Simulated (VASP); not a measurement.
The system is Be3Cl.

```xyz
8
Lattice="4.7393 0.0000 0.0000 0.0000 4.7393 0.0000 0.0000 0.0000 4.7393" Properties=species:S:1:pos:R:3 pbc="T T T"
Be    1.1848    0.0000    2.3696
Be    2.3696    3.5544    0.0000
Be    3.5544    0.0000    2.3696
Be    2.3696    1.1848    0.0000
Be    0.0000    2.3696    3.5544
Be    0.0000    2.3696    1.1848
Cl    0.0000    0.0000    0.0000
Cl    2.3696    2.3696    2.3696
```

The cell was generated, and may not be a known phase.

```yaml
Program: VASP 6.6.1
Task: relaxation of cell and atoms
Functional: PBE
Potentials_or_basis: VASP PAW PBE potentials, release 64 (Be, Cl)
Cutoff: 600 eV
k_mesh: 4 × 4 × 4
Occupations: gaussian, width 0.2 eV
Spin: no spin polarisation
```

At the start: pressure -4.2 GPa; volume 13.31 Å³/atom.

Question: How do energy, volume and symmetry change on relaxing?

Answer: Over 3 steps the energy falls by 17.3 meV/atom and the volume is 12.12 Å³/atom (-8.9 %); space group Pm-3n (No. 223, to 0.1 Å) before and after.

The path:
| step | energy change (eV) | largest force (eV/Å) | pressure (GPa) | volume (Å³) |
| --- | --- | --- | --- | --- |
| 1 | 0.0000 | 0.0000 | -4.15 | 106.45 |
| 2 | -0.1059 | 0.0000 | -2.25 | 101.22 |
| 3 | -0.1382 | 0.0000 | -0.08 | 97.00 |

Final structure:
```xyz
8
Lattice="4.5947 0.0000 0.0000 0.0000 4.5947 0.0000 0.0000 0.0000 4.5947" Properties=species:S:1:pos:R:3 pbc="T T T"
Be    1.1487    0.0000    2.2973
Be    2.2973    3.4460    0.0000
Be    3.4460    0.0000    2.2973
Be    2.2973    1.1487    0.0000
Be    0.0000    2.2973    3.4460
Be    0.0000    2.2973    1.1487
Cl    0.0000    0.0000    0.0000
Cl    2.2973    2.2973    2.2973
```

Cost: the PBE cell relaxation behind this (8 atoms in its input) took 55 s on one MPI rank of Intel Xeon 8481C. The command was `mpirun -np 1 vasp_std > vasp.out`. The host was shared with other jobs, which can slow a run.
